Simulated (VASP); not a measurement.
Set up this calculation in VASP 6.6.1, as the native input.

| Quantity | Value |
| --- | --- |
| Task | single point |
| Functional | PBE |
| Potentials or basis | VASP PAW PBE potentials, release 64 (Al, Hf_pv, Cl) |
| Cutoff | 400 eV |
| k mesh | 2 × 3 × 1 |
| Occupations | gaussian, width 0.1 eV |
| Spin | no spin polarisation |
| Dipole correction | no |
| Further INCAR settings | ALGO = Normal; EDIFF = 1e-06; NBANDS = 59; NELMDL = -8 |

The structure of HfAl16Cl4 lies in POSCAR:

```
HfAl16Cl4
1.0
    8.1000000000      0.0000000000      0.0000000000
    0.0000000000      5.7275650000      0.0000000000
    0.0000000000      0.0000000000     18.2956740000
Al Hf Cl
16 1 4
Direct
    0.2500000000      0.2499999564      0.0546576748
    0.7500000000      0.2499999564      0.0546576748
    0.2500000000      0.7500000436      0.0546576748
    0.7500000000      0.7500000436      0.0546576748
    0.0000139506      0.0000096027      0.1246914435
    0.4999733333      0.0000099519      0.1246946683
   -0.0000217284      0.5000369267      0.1247315622
    0.5000096296      0.5000325618      0.1247316169
    0.2499811111      0.2500961578      0.2032131202
    0.7499801235      0.2500352244      0.2031926782
    0.2499811111      0.7500290263      0.2031679729
    0.7499803704      0.7500311214      0.2031403708
   -0.0000696296     -0.0000342205      0.2732057316
    0.5000198765     -0.0000309032      0.2732111974
   -0.0001256790      0.5001490162      0.2732556341
    0.5000745679      0.5001425562      0.2732574925
    0.2469951852      0.8918531697      0.5825184139
    0.0121825926      0.6617759903      0.5814371201
    0.4820287654      0.6622102063      0.5820432743
    0.2475862963      1.1243320678      0.4790235659
    0.2461998765      1.1203366527      0.6868200647
```

The input as run:

INCAR

```
SYSTEM = HfAl16Cl4
PREC = Accurate ; ENCUT = 400
EDIFF = 1E-6 ; ISMEAR = 0
SIGMA = 0.1 ; LREAL = .False.
LASPH = .True. ; NELM = 120
ALGO = Normal ; ISIF = 2
LWAVE = .False. ; LCHARG = .True.
GGA = PE ; LELF = .True.
LVHAR = .True. ; NBANDS = 59
GGA_COMPAT = .False. ; NELMDL = -8
```

KPOINTS

```
Automatic mesh
0
Gamma
  2 3 1
  0 0 0
```

Potentials or basis: VASP PAW PBE potentials, release 64 (Al, Hf_pv, Cl).

Run with:

```bash
$ cat potpaw_PBE.64/Al/POTCAR potpaw_PBE.64/Hf_pv/POTCAR potpaw_PBE.64/Cl/POTCAR > POTCAR
$ mpirun -np 1 vasp_std > vasp.out
```

Results of the run:

The largest force is 0.094 eV/Å and the band gap on the k mesh is zero (filled and empty bands touch).

Caveat: the k points lie up to 0.39 Å⁻¹ apart; there is no dipole correction, which matters where the two faces differ; spin-orbit coupling is left out, which moves the levels of the heavy elements.

Wall time 6.8 min on 1 thread of Intel Xeon 8481C, on a shared host, peak memory 0.62 GiB.
